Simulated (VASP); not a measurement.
Runs of VASP 6.6.1 on Sb. The structure is that of space group P6_3/mmc (No. 194), or close to it. The cells are those of the table. This isn't the form of Sb at room conditions, which is rhombohedral.

```csv
task,cell,gap on the mesh (eV),pressure (GPa)
single point,"a = 2.664, b = 2.664, c = 4.251 Å, angles 90.0, 90.0, 120.0°, 2 atoms",none,(a)
single point,"a = 3.143, b = 3.143, c = 4.887 Å, angles 90.0, 90.0, 120.0°, 2 atoms",none,25.6
single point,"a = 2.475, b = 2.475, c = 3.940 Å, angles 90.0, 90.0, 120.0°, 2 atoms",none,539.8
relaxation of shape and atoms at fixed volume,"relaxed from a = 3.285, b = 3.285, c = 5.032 Å, angles 90.0, 90.0, 120.0°, 2 atoms",none,9.1
```

Alike in all rows: level PBEsol; potentials or basis VASP PAW PBE potentials, release 64 (Sb); no spin polarisation; k mesh 13 × 13 × 7; cutoff (eV) 500; smearing fermi-dirac 0.1 eV.

**Question.** Fill in the values left out.

**Answer.** (a) 240.7.

Caveats: the PAW data sets were made with another functional, which shifts forces and pressure a little; spin-orbit coupling is left out, which moves the levels of the heavy elements; the cell stands under pressure (at least some runs).

A k mesh can miss the band edges, and the runs leave out spin-orbit coupling on Sb.

A gap of «none» marks levels without a gap at the run's occupations.

Wall times with 2 atoms in the input: PBEsol single point (3 runs), 14 to 18 s each; PBEsol cell relaxation, 37 s. They ran on one MPI rank of Intel Xeon 8481C. Launch command: `mpirun -np 1 vasp_std > vasp.out`. Each time covers all that its run computed. The hosts were shared with other jobs.
